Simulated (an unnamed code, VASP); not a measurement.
Two plane-wave programs on TaO5

```
CELL_PARAMETERS angstrom
3.49516 0.00000 0.00000
-1.74758 3.02690 0.00000
0.00000 0.00000 8.85906
ATOMIC_POSITIONS crystal
Ta 0.00000 0.00000 0.00000
O 0.00000 0.00000 0.20478
O 0.00000 0.00000 0.79522
O 0.50000 0.00000 0.50000
O 0.00000 0.50000 0.50000
O 0.50000 0.50000 0.50000
```

Alike in both runs: functional PBE; k mesh 12 × 12 × 6; occupations gaussian, width 0.1 eV; no spin polarisation.

The unnamed code relaxed the structure, and its values are those at the end. VASP's run is a single point on that final structure, the one shown.

|  | VASP | unnamed code |
| --- | --- | --- |
| version | VASP 6.6.1 | unnamed code |
| potentials or method | VASP PAW PBE potentials, release 64 (Ta_sv_GW, O) | scalar-relativistic, plane waves, PAW |
| plane-wave cutoff (eV) | 700 | 420 |
| valence electrons in the cell | 43 | 43 |

```csv
,VASP,unnamed code,unnamed code less VASP
gap on the k mesh at the Fermi level (eV),none,none,-
pressure (GPa),0.0,0.0,+0.02
rms of the force components (eV/Å),0.045,0.000,-0.0452
```

A gap of «none» marks a metal or a gap that the smearing closes.

Spin-orbit coupling is off throughout.

Time and hardware:

|  | unnamed code | VASP |
| --- | --- | --- |
| wall time | 64 s | not given |
| run on | 1 thread | 1 core |
| processor | Intel Xeon 6975P-C (Granite Rapids) | Intel Xeon Platinum 8488C (Sapphire Rapids) |
| launch command | `dft run input.yaml --threads 1 --pin off --max-ram 2560MiB --backend cpu --events-out ev --progress --plain --runs-dir out` | `mpirun -np 1 vasp_std > vasp.out` |

Each run was timed once on a host shared with other jobs, which can slow it. The unnamed code's time covers its whole relaxation, of 12 steps. The unnamed code was a development build. These times show the scale of the cost.
